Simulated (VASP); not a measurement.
Write the native input for VASP 6.6.1 that does the following.

- Task: single point
- Functional: PBE
- Potentials or basis: VASP PAW PBE potentials, release 64 (W_sv, O)
- Cutoff: 520 eV
- k mesh: 6 × 11 × 1
- Occupations: gaussian, width 0.1 eV
- Spin: no spin polarisation
- Dipole correction: yes
- Further INCAR settings: ALGO = Normal; EDIFF = 1e-06; NBANDS = 69; NELMDL = -8

The structure of W8O lies in POSCAR:

```
W8O
1.0
    5.5140796780      0.0000000000      0.0000000000
   -0.9190132797      2.5993620882      0.0000000000
    0.0000000000      0.0000000000     25.7533408060
W O
8 1
Direct
    0.2500000000      0.5000000000      0.3300542661
    0.7500000000      0.5000000000      0.3300542661
    0.5000000000      0.0000000000      0.4174648130
    0.0000000000      0.0000000000      0.4174648130
    0.7500000000      0.5000000000      0.5036362204
    0.2500000000      0.5000000000      0.5063196483
   -0.0090373956     -0.0486544635      0.5914847068
    0.5090373956      0.0486544635      0.5914847068
    0.2500000000      1.0000000000      0.6439520438
```

The input as run:

INCAR

```
  ALGO = Normal
  DIPOL = 0.5 0.5 0.481
  EDIFF = 1E-6
  ENCUT = 520
  GGA = PE
  GGA_COMPAT = False
  IDIPOL = 3
  ISIF = 2
  ISMEAR = 0
  LASPH = True
  LCHARG = True
  LDIPOL = True
  LELF = True
  LREAL = False
  LVACPOTAV = True
  LVHAR = True
  LWAVE = False
  NBANDS = 69
  NELM = 120
  NELMDL = -8
  PREC = Accurate
  SIGMA = 0.1
```

KPOINTS

```
k-points
0
Gamma
  6 11 1
```

Potentials or basis: VASP PAW PBE potentials, release 64 (W_sv, O).

Launch:

```bash
$ cat potpaw_PBE.64/W_sv/POTCAR potpaw_PBE.64/O/POTCAR > POTCAR
$ mpirun -np 1 vasp_std > vasp.out
```

Results of the run:

* Largest force: 0.660 eV/Å
* Band gap on the k mesh: zero (bands 59 and 60 overlap by 1.56 eV)

Caveat: spin-orbit coupling is left out, which moves the levels of the heavy elements.

Run time: 67 min on 1 thread of Oxide Virtual Turin-like Processor (shared host), peak memory 0.84 GiB.
